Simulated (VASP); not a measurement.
Input of a VASP 6.6.1 run:

The input INCAR:

```
SYSTEM = LaC
PREC = Accurate
ENCUT = 600
EDIFF = 1E-6
ISMEAR = 0
SIGMA = 0.05
LREAL = .FALSE.
LASPH = .TRUE.
NELM = 200
ALGO = Normal
ISIF = 2
LWAVE = .FALSE.
LCHARG = .FALSE.
GGA = PE
NBANDS = 14
GGA_COMPAT = .FALSE.
LMAXMIX = 6
```

File KPOINTS:

```
Automatic mesh
0
G
  12 12 12
  0 0 0
```

POSCAR

```
LaC
1.0
    0.0000000000      2.6983510394      2.6983510394
    2.6983510394      0.0000000000      2.6983510394
    2.6983510394      2.6983510394      0.0000000000
La C
1 1
Direct
    0.5000000000      0.5000000000      0.5000000000
    0.0000000000      0.0000000000      0.0000000000
```

Potentials or basis: VASP PAW PBE potentials, release 64 (La, C).

Command:

```console
$ cat potpaw_PBE.64/La/POTCAR potpaw_PBE.64/C/POTCAR > POTCAR
$ mpirun -np 1 vasp_std > vasp.out
```

Problem. Estimate the pressure.

Solution. 1.6 GPa.

Problem. What does it give for the band gap on the k mesh?

Solution. Zero (an odd number of electrons rules out a gap without spin polarisation).

Caveat: spin-orbit coupling is left out, which moves the levels of the heavy elements; an odd number of electrons without spin polarisation forces a metal; a magnetic or distorted state may lie lower.

Run time: the PBE single point behind this (2 atoms in its input) needed 51 s of wall time on one MPI rank of Intel Xeon 8481C. The host was shared with other jobs.
